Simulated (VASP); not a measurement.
Here is a VASP 6.6.1 calculation.

Contents of INCAR:

```
ALGO = Normal ; DIPOL = 0.5 0.5 0.448
EDIFF = 1E-6 ; ENCUT = 520
GGA = PE ; IDIPOL = 3
ISIF = 2 ; ISMEAR = 0
IVDW = 12 ; LASPH = T
LCHARG = F ; LDIPOL = T
LREAL = Auto ; LWAVE = F
NBANDS = 132 ; NELM = 80
PREC = Accurate ; SIGMA = 0.05
```

File KPOINTS:

```
k-points
0
Gamma
  3 2 1
```

The input POSCAR:

```
C24N
1.0
    5.0301999808      0.0000000000      0.0000000000
    0.0000000000      7.1137770343      0.0000000000
    0.0000000000      0.0000000000     25.3877499760
C N
48 2
Direct
    0.2500000000      0.5000000000      0.3151126038
    0.2500000000      0.0000000000      0.3151126038
    0.7500000000      0.5000000000      0.3151126038
    0.7500000000      0.0000000000      0.3151126038
    0.5000000000      0.6250000000      0.3151126038
    0.5000000000      0.1250000000      0.3151126038
    0.0000000000      0.6250000000      0.3151126038
    0.0000000000      0.1250000000      0.3151126038
    0.5000000000      0.7500000000      0.3646463355
    0.5000000000      0.2500000000      0.3646463355
    0.0000000000      0.7500000000      0.3646463355
    0.0000000000      0.2500000000      0.3646463355
    0.7500000000      0.8750000000      0.3646463355
    0.7500000000      0.3750000000      0.3646463355
    0.2500000000      0.8750000000      0.3646463355
    0.2500000000      0.3750000000      0.3646463355
    0.7500000000      0.0000000000      0.4141800672
    0.7500000000      0.5000000000      0.4141800672
    0.2500000000      0.0000000000      0.4141800672
    0.2500000000      0.5000000000      0.4141800672
    0.0000000000      0.1250000000      0.4141800672
    0.0000000000      0.6250000000      0.4141800672
    0.5000000000      0.1250000000      0.4141800672
    0.5000000000      0.6250000000      0.4141800672
   -0.0000069448      0.2505224949      0.4634781698
    0.0000015369      0.7505611714      0.4634649326
    0.4999894459      0.2505988029      0.4634408442
    0.5000150481      0.7505600724      0.4634447819
    0.2499849519      0.3744399276      0.4634447819
    0.2500105541      0.8744011971      0.4634408442
    0.7499984631      0.3744388286      0.4634649326
    0.7500069448      0.8744775051      0.4634781698
    0.2500227725      0.5045829779      0.5145050441
    0.2499806807      0.0046512743      0.5145845577
    0.7499986747      0.5046463799      0.5145138409
    0.7499974875      0.0045814022      0.5145611107
    0.4999772275      0.6204170221      0.5145050441
    0.5000193193      0.1203487257      0.5145845577
    0.0000013253      0.6203536201      0.5145138409
    0.0000025125      0.1204185978      0.5145611107
    0.4999975232      0.7644427030      0.5565157286
    0.5001013547      0.2650447271      0.5563404090
   -0.0001468750      0.7645272828      0.5565230010
    0.0001152519      0.2647313554      0.5565625318
    0.7498847481      0.8602686446      0.5565625318
    0.7501468750      0.3604727172      0.5565230010
    0.2498986453      0.8599552729      0.5563404090
    0.2500024768      0.3605572970      0.5565157286
    0.3750000000      1.0625000000      0.6710510932
    0.3750000000      1.0625000000      0.7144747827
```

Potentials or basis: VASP PAW PBE potentials, release 64 (C, N).

Command:

```bash
$ cat potpaw_PBE.64/C/POTCAR potpaw_PBE.64/N/POTCAR > POTCAR
$ mpirun -np 1 vasp_std > vasp.out
```

Q: What does it give for the band gap on the k mesh?

A: Zero (bands 101 and 102 overlap by 0.11 eV).

Q: Predict the dispersion energy per atom.

A: -0.153 eV.

Forces on the atoms (eV/Å):
```
C   -0.002  4.562  1.006
C    0.010  4.561  1.000
C    0.001  4.558  0.993
C    0.012  4.562  0.999
C    0.002 -4.562  1.006
C   -0.010 -4.561  1.000
C   -0.001 -4.558  0.993
C   -0.012 -4.562  0.999
C   -0.003  1.016 -1.135
C    0.003  1.022 -1.128
C    0.004  1.023 -1.117
C   -0.005  1.020 -1.120
C    0.005 -1.020 -1.120
C   -0.004 -1.023 -1.117
C   -0.003 -1.022 -1.128
C    0.003 -1.016 -1.135
C    0.002  0.473  0.098
C    0.002  0.471  0.094
C   -0.001  0.480  0.107
C   -0.002  0.472  0.101
C   -0.002 -0.473  0.098
C   -0.002 -0.471  0.094
C    0.001 -0.480  0.107
C    0.002 -0.472  0.101
C    0.001 -0.007  0.006
C    0.000 -0.004  0.006
C   -0.001 -0.006  0.007
C    0.000 -0.006  0.005
C    0.000  0.006  0.005
C    0.001  0.006  0.007
C    0.000  0.004  0.006
C   -0.001  0.007  0.006
C    0.000  0.009 -0.017
C   -0.001  0.006 -0.012
C   -0.001  0.007 -0.011
C    0.001  0.006 -0.012
C    0.000 -0.009 -0.017
C    0.001 -0.006 -0.012
C    0.001 -0.007 -0.011
C   -0.001 -0.006 -0.012
C   -0.002 -0.007  0.036
C    0.001 -0.004  0.020
C    0.003 -0.011  0.033
C    0.001 -0.016  0.036
C   -0.001  0.016  0.036
C   -0.003  0.011  0.033
C   -0.001  0.004  0.020
C    0.002  0.007  0.036
N    0.000  0.000 -1.727
N    0.000  0.000  1.736
```

Caveat: the k points lie up to 0.44 Å⁻¹ apart; the standard files for N, O and F lose accuracy on very short bonds.

Cost: the PBE+D3(BJ) single point behind this (50 atoms in its input) took 24 min of wall time on one MPI rank of Intel Xeon Platinum 8488C (Sapphire Rapids). The host was shared with other jobs.
